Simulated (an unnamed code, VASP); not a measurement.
**One calculation of MgO, two programs**

```
CELL_PARAMETERS angstrom
0.00000 2.10956 2.10956
2.10956 0.00000 2.10956
2.10956 2.10956 0.00000
ATOMIC_POSITIONS crystal
Mg 0.01996 0.01996 0.98004
O 0.46968 0.46968 0.53032
```

Change from the starting cell: mode 6 frozen in at -0.129 Å, equal normal strain along x, y and z -0.0083.

Alike in both runs: task single point; functional PBE; k mesh 10 × 10 × 10; occupations gaussian, width 0.05 eV; no spin polarisation.

|  | VASP | unnamed code |
| --- | --- | --- |
| version | VASP 6.6.1 | unnamed code |
| potentials or method | VASP PAW PBE potentials, release 64 (Mg_sv, O) | scalar-relativistic, plane waves, PAW |
| plane-wave cutoff (eV) | 840 | 520 |
| valence electrons in the cell | 16 | 16 |

|  | VASP | unnamed code | unnamed code less VASP |
| --- | --- | --- | --- |
| gap on the k mesh at the Fermi level (eV) | 4.68 | 4.69 | +0.006 |
| least direct gap on the mesh (eV) | 4.68 | 4.69 | +0.006 |
| pressure (GPa) | 8.5 | 8.5 | -0.02 |
| traceless stress, the component that is largest in VASP (GPa) | 11.24 | 11.12 | -0.125 |
| rms of the force components (eV/Å) | 0.888 | 0.873 | -0.0149 |

Atom by atom the forces differ by 0.015 eV/Å (rms over components).

Cost of the runs:

|  | VASP | unnamed code |
| --- | --- | --- |
| wall time | not given | 1 s |
| run on | 1 core | 1 thread |
| processor | AMD EPYC 7R13 (Zen 3) | AMD EPYC 9R45 (Zen 5) |
| launch command | `mpirun -np 1 vasp_std > vasp.out` | `dft run input.yaml --threads 1 --pin off --max-ram 2048MiB --backend cpu --events-out ev --progress --plain --runs-dir out` |

Each time is that of a single run on a shared host, so it is rough. A time includes anything else that the run computed. The unnamed code was a development build.
